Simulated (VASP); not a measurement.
A run of VASP 6.6.1:

Contents of INCAR:

```
SYSTEM = LiNbO3
PREC     = Accurate       ! precision mode
ENCUT    = 520            ! plane-wave cutoff, eV
EDIFF    = 1E-6           ! SCF threshold, eV
ISMEAR   = 0              ! smearing method
SIGMA    = 0.05           ! smearing width, eV
LREAL    = .False.        ! projectors in reciprocal space
LASPH    = .True.         ! aspherical terms in the spheres
NELM     = 80             ! most SCF steps
ALGO     = Normal         ! electronic algorithm
ISIF     = 2              ! what is computed and relaxed
LWAVE    = .False.        ! write WAVECAR
LCHARG   = .False.        ! write CHGCAR
GGA      = PE             ! functional
NBANDS   = 45             ! bands
```

Contents of KPOINTS:

```
Automatic mesh
0
Gamma
  6 6 6
  0 0 0
```

POSCAR

```
LiNbO3
1.0
    2.7391116143      1.5814268279      4.1800669308
   -2.7391116143      1.5814268279      4.1800669308
    0.0000000000     -3.1628536556      4.1800669309
Li Nb O
2 2 6
Direct
    0.2500000000      0.2500000000      0.2500000000
    0.7500000000      0.7500000000      0.7500000000
    0.0000000000      0.0000000000      0.0000000000
    0.5000000000      0.5000000000      0.5000000000
    0.1016165405      0.3983834595      0.7500000000
    0.7500000000      0.1016165405      0.3983834595
    0.3983834595      0.7500000000      0.1016165405
    0.8983834595      0.6016165405      0.2500000000
    0.2500000000      0.8983834595      0.6016165405
    0.6016165405      0.2500000000      0.8983834595
```

Potentials or basis: VASP PAW PBE potentials, release 64 (Li_sv, Nb_sv, O).

Launch:

```console
$ cat potpaw_PBE.64/Li_sv/POTCAR potpaw_PBE.64/Nb_sv/POTCAR potpaw_PBE.64/O/POTCAR > POTCAR
$ mpirun -np 1 vasp_std > vasp.out
```

Hardware: 1 thread of Oxide Virtual Turin-like Processor, with other jobs on the host.

Question: Estimate the wall time of this run.

Answer: It took 5.1 min on 1 thread of Oxide Virtual Turin-like Processor, on a shared host, peak memory 0.27 GiB. Counts: scf iterations 16, k points 32.
